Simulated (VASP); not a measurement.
# Si5Ge2 (R32) in VASP: a series of runs, part 2 of 2

VASP 6.6.1. Earlier steps stand in the parts before.

### Step 3. Relaxation of cell and atoms, PBE

This run uses another cell than the first one, of 23.22 Å³/atom.

Input file INCAR:

```
  ALGO = Normal
  EDIFF = 1E-6
  EDIFFG = -0.01
  ENCUT = 600
  GGA = PE
  IBRION = 2
  ISIF = 3
  ISMEAR = 0
  LASPH = True
  LCHARG = False
  LREAL = False
  LWAVE = False
  NELM = 100
  NSW = 100
  PREC = Accurate
  SIGMA = 0.02
```

Input file KPOINTS:

```
k-points
0
Gamma
  6 6 6
```

Input file POSCAR:

```
Si5Ge2
1.0
    3.2908328061      1.8999632065      4.3324306028
   -3.2908328061      1.8999632065      4.3324306028
    0.0000000000     -3.7999264129      4.3324306028
Si Ge
5 2
Direct
    0.1150475307      0.1150475307      0.1150475307
    0.8849524693      0.8849524693      0.8849524693
    0.7195908137      0.0000000000      0.2804091863
    0.2804091863      0.7195908137      0.0000000000
    0.0000000000      0.2804091863      0.7195908137
    0.6990692582      0.6990692582      0.6990692582
    0.3009307418      0.3009307418      0.3009307418
```

Potentials or basis: VASP PAW PBE potentials, release 64 (Si, Ge_d).

On the command line:

```
$ cat potpaw_PBE.64/Si/POTCAR potpaw_PBE.64/Ge_d/POTCAR > POTCAR
$ mpirun -np 1 vasp_std > vasp.out
```

OUTCAR:

```text
EDIFF = 1E-6
   EDIFFG = -0.01
   ENCUT = 600
   GGA = PE
   IBRION = 2
   ISIF = 3
   ISMEAR = 0
   LASPH = True
   LREAL = False
   NELM = 100
   NSW = 100
   PREC = Accurate

 ion  position               nearest neighbor table
   1  0.115  0.115  0.115-   5 2.38   4 2.38   3 2.38   7 2.42   2 2.99
   2  0.885  0.885  0.885-   3 2.38   4 2.38   5 2.38   6 2.42   1 2.99
   3  0.720  0.000  0.280-   2 2.38   1 2.38   7 2.42   6 2.42
   4  0.280  0.720  0.000-   1 2.38   2 2.38   6 2.42   7 2.42
   5  0.000  0.280  0.720-   1 2.38   2 2.38   6 2.42   7 2.42
   6  0.699  0.699  0.699-   2 2.42   5 2.42   3 2.42   4 2.42
   7  0.301  0.301  0.301-   1 2.42   3 2.42   5 2.42   4 2.42

  LATTYP: Found a trigonal (rhomboedric) cell.
 ALAT       =     5.7627593800
 COS(alpha) =     0.3478002030

  Lattice vectors:

 A1 = (   3.2908328061,   1.8999632065,   4.3324306028)
 A2 = (  -3.2908328061,   1.8999632065,   4.3324306028)
 A3 = (   0.0000000000,  -3.7999264129,   4.3324306028)

Analysis of symmetry for initial positions (statically):
=====================================================================
 Subroutine PRICEL returns:
 Original cell was already a primitive cell.

 Routine SETGRP: Setting up the symmetry group for a
 trigonal (rhombohedral) supercell.

 Subroutine GETGRP returns: Found  6 space group operations
 (whereof  6 operations were pure point group operations)
 out of a pool of 12 trial point group operations.

The static configuration has the point symmetry D_3 .

Analysis of symmetry for dynamics (positions and initial velocities):
=====================================================================
 Subroutine PRICEL returns:
 Original cell was already a primitive cell.

 Routine SETGRP: Setting up the symmetry group for a
 trigonal (rhombohedral) supercell.

 Subroutine GETGRP returns: Found  6 space group operations
 (whereof  6 operations were pure point group operations)
 out of a pool of 12 trial point group operations.

The dynamic configuration has the point symmetry D_3 .

 Subroutine INISYM returns: Found  6 space group operations
 (whereof  6 operations are pure point group operations),
 and found     1 'primitive' translations

----------------------------------------------------------------------------------------

                                     Primitive cell

  volume of cell :     162.5301

  direct lattice vectors                    reciprocal lattice vectors
     3.290832806  1.899963207  4.332430603     0.151937224  0.087720997  0.076939105
    -3.290832806  1.899963207  4.332430603    -0.151937224  0.087720997  0.076939105
     0.000000000 -3.799926413  4.332430603     0.000000000 -0.175441994  0.076939105

  length of vectors
     5.762759380  5.762759380  5.762759380     0.191571186  0.191571186  0.191571186

  position of ions in fractional coordinates (direct lattice)
     0.115047531  0.115047531  0.115047531
     0.884952469  0.884952469  0.884952469
     0.719590814  1.000000000  0.280409186
     0.280409186  0.719590814  0.000000000
     1.000000000  0.280409186  0.719590814
     0.699069258  0.699069258  0.699069258
     0.300930742  0.300930742  0.300930742

  ion indices of the primitive-cell ions
   primitive index   ion index
                 1           1
[... 72 lines left out ...]
   ISPIN  =      1    spin polarized calculation?
   LNONCOLLINEAR =      F non collinear calculations
   LSORBIT =      F    spin-orbit coupling
   LASPH  =      T    aspherical Exc in radial PAW
   ENCUT  =  600.0 eV  44.10 Ry    6.64 a.u.  11.51 11.51 11.51*2*pi/ulx,y,z
   NELM   =    100;   NELMIN=  2; NELMDL= -5     # of ELM steps
   EDIFF  = 0.1E-05   stopping-criterion for ELM
   LREAL  =      F    real-space projection
   EDIFFG = -.1E-01   stopping-criterion for IOM
   NSW    =    100    number of steps for IOM
   IBRION =      2    ionic relax: 0-MD 1-quasi-New 2-CG
   NFREE  =      1    steps in history (QN), initial steepest desc. (CG)
   ISIF   =      3    stress and relaxation
   ISYM   =      2    0-nonsym 1-usesym 2-fastsym
   POTIM  = 0.5000    time-step for ionic-motion
   TEBEG  =    0.0;   TEEND  =   0.0 temperature during run
   PSTRESS=    0.0 pullay stress
   NELECT =      48.0000    total number of electrons
   NUPDOWN=      -1.0000    fix difference up-down
   EMIN   =  10.00;   EMAX   =-10.00  energy-range for DOS
   EFERMI =   0.00;   METHOD = LEGACY
   ISMEAR =     0;   SIGMA  =   0.02  broadening in eV -4-tet -1-fermi 0-gaus
   EFERMI_NEDOS =   21; number of points for ismear=-14 and -15
   IALGO  =     38    algorithm
   IMIX   =      4    mixing-type and parameters
     AMIX     =   0.40;   BMIX     =  1.00
     AMIX_MAG =   1.60;   BMIX_MAG =  1.00
  volume/ion in A,a.u.               =      23.22       156.69
  Fermi-wavevector in a.u.,A,eV,Ry     =   1.090211  2.060200 16.171345  1.188560
  Thomas-Fermi vector in A             =   2.226431
   LORBIT       =      0    0 simple, 1 ext, 2 COOP (PROOUT), +10 PAW based schemes
   GGA     = PE    functional components
   LHFCALC =     F    Hartree Fock is set to
   AEXX    =    0.0000 exact exchange contribution
   IVDW    =     0    specifies the selected vdW correction
   LEPSILON=     F    determine dielectric tensor
   LRPA    =     F    only Hartree local field effects (RPA)
 conjugate gradient relaxation of ions
 non-spin polarized calculation
 Gauss-broadening in eV      SIGMA  =   0.02
  energy-cutoff  :      600.00
  volume of cell :      162.53
 maximum number of plane-waves:      5441
 NGX is ok and might be reduce to    48

--------------------------------------- Ionic step        1  -------------------------------------------

 number of electron      48.0000015 magnetization

 Free energy of the ion-electron system (eV)
  ---------------------------------------------------
  ext. energy  EPLUGINS =         0.00000000
  ---------------------------------------------------
  free energy    TOTEN  =       -34.80300192 eV

  energy without entropy =      -34.80300192  energy(sigma->0) =      -34.80300192

------------------------ aborting loop because EDIFF is reached ----------------------------------------

  FORCE on cell =-STRESS in cart. coord.  units (eV):
  Direction    XX          YY          ZZ          XY          YZ          ZX
  --------------------------------------------------------------------------------------
  -------------------------------------------------------------------------------------
  Total       -0.0995797     -0.0995797      0.6229052      0.0000000      0.0000000      0.0000000
  in kB       -0.9816291     -0.9816291      6.1404286      0.0000000      0.0000000      0.0000000
  external PRESSURE =       1.3923901 kB  Pullay stress =       0.0000000 kB
[... 104 lines left out ...]
  FREE ENERGIE OF THE ION-ELECTRON SYSTEM (eV)
  ---------------------------------------------------
  free  energy   TOTEN  =       -34.8049325129 eV

  energy  without entropy=      -34.8049325129  energy(sigma->0) =      -34.80493251

[... ionic steps 4 to 14 ...]

--------------------------------------- Ionic step       15  -------------------------------------------

 number of electron      48.0000003 magnetization

------------------------ aborting loop because EDIFF is reached ----------------------------------------
[... 77 lines left out ...]
--------------------------------------- Ionic step       17  -------------------------------------------

 number of electron      48.0000006 magnetization

 Free energy of the ion-electron system (eV)
  ---------------------------------------------------
  ext. energy  EPLUGINS =         0.00000000
  ---------------------------------------------------
  free energy    TOTEN  =       -34.80531490 eV

  energy without entropy =      -34.80531490  energy(sigma->0) =      -34.80531490

 E-fermi :   4.4679     XC(G=0):  -8.9147

 val. band max:        4.3030695390   @ k =   0.5000   0.5000   0.5000
 cond. band min:       5.0238712827   @ k =   0.5000   0.5000  -0.0000
 fundamental gap:      0.7208017437
 Fermi energy:         4.4678540560

 k-point     1 :       0.0000    0.0000    0.0000
  band No.  band energies     occupation
      1     -19.9095      2.00000
      2     -19.9065      2.00000
      3     -19.8856      2.00000
      4     -19.8856      2.00000
      5     -19.8812      2.00000
      6     -19.8812      2.00000
[... 733 lines left out ...]
     27       6.5834      0.00000
     28       6.8238      0.00000

 [... further k-points ...]

------------------------ aborting loop because EDIFF is reached ----------------------------------------

  FORCE on cell =-STRESS in cart. coord.  units (eV):
  Direction    XX          YY          ZZ          XY          YZ          ZX
  --------------------------------------------------------------------------------------
  -------------------------------------------------------------------------------------
  Total       -0.0050813     -0.0050813     -0.0183688     -0.0000000     -0.0000000      0.0000000
  in kB       -0.0498889     -0.0498889     -0.1803458     -0.0000000     -0.0000000      0.0000000
  external PRESSURE =      -0.0933745 kB  Pullay stress =       0.0000000 kB
[... 22 lines left out ...]
  FREE ENERGIE OF THE ION-ELECTRON SYSTEM (eV)
  ---------------------------------------------------
  free  energy   TOTEN  =       -34.8053148973 eV

  energy  without entropy=      -34.8053148973  energy(sigma->0) =      -34.80531490

 reached required accuracy - stopping structural energy minimisation
```

Wall time 19 min (1 thread of Intel Xeon Platinum 8259CL at 2.50GHz (Skylake/Cascade Lake), shared host); peak memory 0.43 GiB.

What came out:

* Free energy: -34.8053 eV
* Relaxed volume: 23.31 Å³/atom
* Relaxed cell: a = 5.780 Å, b = 5.780 Å, c = 5.780 Å, α = 69.33°, β = 69.33°, γ = 69.33°
* Space group after relaxing (to 0.1 Å): R32 (No. 155)
* Energy gained by relaxing: 0.3 meV/atom
* Ionic steps: 17
* Pressure after relaxing: 0.0 GPa
* Largest force after relaxing: 0.005 eV/Å
* Band gap on the k mesh: 0.72 eV (least direct gap 1.49 eV)

Forces in eV/Å, atoms in the order of the input:
```
Si   0.000  0.000 -0.005
Si   0.000  0.000  0.005
Si   0.000  0.000  0.000
Si  -0.001  0.000  0.000
Si   0.000  0.000  0.000
Ge   0.000  0.000 -0.003
Ge   0.000  0.000  0.003
```

The path:
| step | energy change (eV) | largest force (eV/Å) | pressure (GPa) | volume (Å³) |
| --- | --- | --- | --- | --- |
| 1 | 0.0000 | 0.1152 | 0.14 | 162.53 |
| 2 | -0.0018 | 0.0526 | 0.03 | 163.00 |
| 3 | -0.0019 | 0.0275 | 0.05 | 162.92 |
| 4 | -0.0019 | 0.0315 | -0.01 | 162.93 |
| 5 | -0.0020 | 0.0263 | 0.03 | 162.94 |
| 6 | -0.0021 | 0.0182 | 0.05 | 162.96 |
| 7 | -0.0022 | 0.0129 | -0.01 | 163.06 |
| 8 | -0.0022 | 0.0123 | -0.03 | 163.07 |
| 9 | -0.0022 | 0.0110 | -0.02 | 163.10 |
| 10 | -0.0022 | 0.0182 | -0.05 | 163.15 |
| 11 | -0.0022 | 0.0124 | 0.02 | 163.12 |
| 12 | -0.0022 | 0.0158 | -0.03 | 163.14 |
| 13 | -0.0022 | 0.0163 | -0.01 | 163.14 |
| 14 | -0.0023 | 0.0185 | 0.02 | 163.13 |
| 15 | -0.0022 | 0.0228 | 0.06 | 163.12 |
| 16 | -0.0023 | 0.0199 | 0.02 | 163.13 |
| 17 | -0.0023 | 0.0050 | -0.01 | 163.19 |

Final structure:
```
CELL_PARAMETERS angstrom
3.28757 1.89808 4.35858
-3.28757 1.89808 4.35858
0.00000 -3.79616 4.35858
ATOMIC_POSITIONS crystal
Si 0.11436 0.11436 0.11436
Si 0.88564 0.88564 0.88564
Si 0.71958 0.00000 0.28042
Si 0.28042 0.71958 0.00000
Si 0.00000 0.28042 0.71958
Ge 0.69972 0.69972 0.69972
Ge 0.30028 0.30028 0.30028
```

A k mesh can miss the band edges.
